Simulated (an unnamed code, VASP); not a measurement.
## Two plane-wave programs on Ta2N

Contents of INCAR:

```
SYSTEM = Ta2N
PREC     = Accurate       ! precision mode
ENCUT    = 520            ! plane-wave cutoff, eV
EDIFF    = 1E-6           ! SCF threshold, eV
ISMEAR   = 0              ! smearing method
SIGMA    = 0.15           ! smearing width, eV
LREAL    = .FALSE.        ! projectors in reciprocal space
LASPH    = .TRUE.         ! aspherical terms in the spheres
NELM     = 60             ! most SCF steps
ALGO     = Normal         ! electronic algorithm
ISIF     = 2              ! what is computed and relaxed
LWAVE    = .FALSE.        ! write WAVECAR
LCHARG   = .FALSE.        ! write CHGCAR
NBANDS   = 20             ! bands
```

File KPOINTS:

```
regular mesh
0
G
  15 15 8
  0 0 0
```

Contents of POSCAR:

```
Ta2N
1.0
    3.0618406011     -0.0714939780      0.0000000000
   -1.5928359018      2.6873787319      0.0000000000
    0.0000000000      0.0000000000      4.6756217847
Ta N
2 1
Direct
    0.6666666667      0.3333333333      0.7466885012
    0.3333333333      0.6666666667      0.2533114988
    0.0000000000      0.0000000000      0.0000000000
```

Input for the unnamed code:

```yaml
crystal:
  lattice:
    - [3.0618406011, -0.071493978, 0.0]
    - [-1.5928359018, 2.6873787319, 0.0]
    - [0.0, 0.0, 4.6756217847]
  atoms:
    - { symbol: Ta, position: [0.6666666667, 0.3333333333, 0.7466885012] }
    - { symbol: Ta, position: [0.3333333333, 0.6666666667, 0.2533114988] }
    - { symbol: "N", position: [0.0, 0.0, 0.0] }
basis:
  ecutwfc: 520.0
kpoints:
  mp_grid: { grid: [15, 15, 8] }
hamiltonian:
  xc: lda
  pseudopotentials: { kind: paw, paw: { folder: soft_1 } }
scf:
  occupations: { method: gaussian, width: 0.15 }
output:
  forces: true
  stress: true
  eigenvalues: true
```

Change from the starting cell: engineering shear strain xy -0.0467, normal strain along z -0.0233.

Alike in both runs: task single point; functional LDA; k mesh 15 × 15 × 8; occupations gaussian, width 0.15 eV; no spin polarisation.

|  | VASP | unnamed code |
| --- | --- | --- |
| version | VASP 6.6.1 | unnamed code |
| potentials or method | VASP PAW LDA potentials, release 64 (Ta_pv, N) | scalar-relativistic, plane waves, PAW |
| plane-wave cutoff (eV) | 520 | 520 |
| valence electrons in the cell | 27 | 31 |

|  | VASP | unnamed code | unnamed code less VASP |
| --- | --- | --- | --- |
| gap on the k mesh at the Fermi level (eV) | none | none | - |
| pressure (GPa) | 10.3 | 8.6 | -1.73 |
| traceless stress, the component that is largest in VASP (GPa) | 8.47 | 8.40 | -0.074 |
| rms of the force components (eV/Å) | 0.059 | 0.041 | -0.0177 |

The unnamed code warns that its potentials were made for another functional, while VASP's fit it. LDA's correlation is that of Perdew and Zunger in VASP and of Perdew and Wang (1992) in the unnamed code. Atom by atom the forces differ by 0.025 eV/Å (rms over components). A gap of «none» marks a metal or a gap that the smearing closes. VASP's potentials hold 27 valence electrons a cell and the unnamed code's 31, so a difference there can come from the potentials and not from the codes.

Neither program's run includes spin-orbit coupling.

How long it took:

|  | unnamed code | VASP |
| --- | --- | --- |
| wall time | 38 s | not given |
| run on | 2 threads | 1 core |
| processor | Arm Neoverse N1 | Intel Xeon 6975P-C (Granite Rapids) |
| launch command | `dft run input.yaml --threads 2 --pin off --max-ram 4096MiB --backend cpu --events-out ev --progress --plain --runs-dir out` | `mpirun -np 1 vasp_std > vasp.out` |

Each time is that of a single run on a host shared with other jobs, which can slow it. A time includes anything else that the run computed. The unnamed code was a development build.
